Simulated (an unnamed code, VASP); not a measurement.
# TiSi: VASP beside the unnamed code

```xyz
2
Lattice="3.4755 0.0000 0.0000 0.0000 1.6519 2.4609 0.0000 -1.6519 2.4609" Properties=species:S:1:pos:R:3 pbc="T T T"
Ti    0.0000    0.0000    0.2497
Si    1.7378    0.0000    2.7107
```

Alike in both runs: task single point; functional PBEsol; k mesh 18 × 24 × 24; occupations gaussian, width 0.15 eV; no spin polarisation.

```csv
,VASP,unnamed code
version,VASP 6.6.1,unnamed code
potentials or method,"VASP PAW PBE potentials, release 64 (Ti_sv, Si)","scalar-relativistic, plane waves, PAW"
plane-wave cutoff (eV),520,420
valence electrons in the cell,16,16
```

```tsv
	VASP	unnamed code	unnamed code less VASP
gap on the k mesh at the Fermi level (eV)	none	none	-
pressure (GPa)	13.9	13.9	-0.04
traceless stress, the component that is largest in VASP (GPa)	-23.59	-23.48	+0.107
```

VASP's potentials were made for PBE, not for PBEsol. A gap of «none» marks a metal or a gap that the smearing closes.

Cost of the runs:

|  | VASP | unnamed code |
| --- | --- | --- |
| wall time | not given | 42 s |
| run on | 1 core | 1 thread |
| processor | Intel Xeon 8259CL | Intel Xeon Platinum 8488C (Sapphire Rapids) |
| launch command | `mpirun -np 1 vasp_std > vasp.out` | `dft run input.yaml --threads 1 --pin off --max-ram 2560MiB --backend cpu --events-out ev --progress --plain --runs-dir out` |

Each run was timed once on a host shared with other jobs, which can slow it. A time includes anything else that the run computed. The unnamed code was a development build.
